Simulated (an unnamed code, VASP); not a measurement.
**Two plane-wave programs on Cd**

File INCAR:

```
PREC = Accurate ; ENCUT = 600
EDIFF = 1E-6 ; ISMEAR = -1
SIGMA = 0.1 ; LREAL = F
LASPH = T ; NELM = 60
ALGO = Normal ; ISIF = 3
LWAVE = F ; LCHARG = F
GGA = RP ; IBRION = 2
NSW = 80 ; EDIFFG = -0.01
```

File KPOINTS:

```
Automatic mesh
0
Gamma
  7 7 10
```

Contents of POSCAR:

```
Cd
1.0
    4.9594071630      0.0000000000      0.0000000000
   -2.4797035815      4.2949725909      0.0000000000
    0.0000000000      0.0000000000      3.0401165909
Cd
3
Direct
    0.0000000000      0.0000000000      0.0000000000
    0.3333333333      0.6666666667      0.5000000000
    0.6666666667      0.3333333333      0.5000000000
```

Input for the unnamed code:

```yaml
crystal:
  lattice:
    - [4.959407163, 0.0, 0.0]
    - [-2.4797035815, 4.2949725909, 0.0]
    - [0.0, 0.0, 3.0401165909]
  atoms:
    - { symbol: Cd, position: [0.0, 0.0, 0.0] }
    - { symbol: Cd, position: [0.3333333333, 0.6666666667, 0.5] }
    - { symbol: Cd, position: [0.6666666667, 0.3333333333, 0.5] }
hamiltonian:
  xc: rpbe
  pseudopotentials:
    kind: paw
    paw:
      Cd: "pseudopotentials/Cd.paw"
basis:
  ecutwfc: 420
  fft_grid_basis: typed
kpoints:
  mp_grid: { grid: [7, 7, 10], shift: [0, 0, 0] }
magnetization:
  spin_polarized: false
scf:
  occupations: { method: fermi_dirac, width: 0.1 }
relax:
  max_steps: 60
  f_tol: 0.01
  cell: {}
output:
  write_density: true
  write_potential: true
  elf: true
  volumetric_format: npy
```

Alike in both runs: task relaxation of cell and atoms; functional RPBE; k mesh 7 × 7 × 10; occupations fermi-dirac, width 0.1 eV; no spin polarisation.

```csv
,VASP,unnamed code
version,VASP 6.6.1,unnamed code
potentials or method,"VASP PAW PBE potentials, release 64 (Cd), cutoff 600 eV","plane waves (420 eV) with PAW, scalar-relativistic"
valence electrons in the cell,36,60
```

```csv
,VASP,unnamed code,unnamed code less VASP
relaxed volume (Å³/atom),25.46,25.34,-0.116
relaxed cell length with the largest relative difference (Å),3.182,3.174,-0.0081
```

VASP's potentials were made for PBE, not for RPBE. VASP's potentials hold 36 valence electrons a cell and the unnamed code's 60, so a difference there can come from the potentials and not from the codes.

Noted on VASP's run: the volume moved by over 15 %.

How long it took:

|  | unnamed code | VASP |
| --- | --- | --- |
| wall time | 11 s | not given |
| run on | 2 threads | 1 core |
| processor | Intel Xeon 6975P-C (Granite Rapids) | Intel Xeon 6975P-C |
| launch command | not recorded | `mpirun -np 1 vasp_std > vasp.out` |

Each time is that of a single run on a shared host, so it is rough. The unnamed code's time covers its whole relaxation, of 8 steps. The unnamed code was a development build. These times show the scale of the cost.
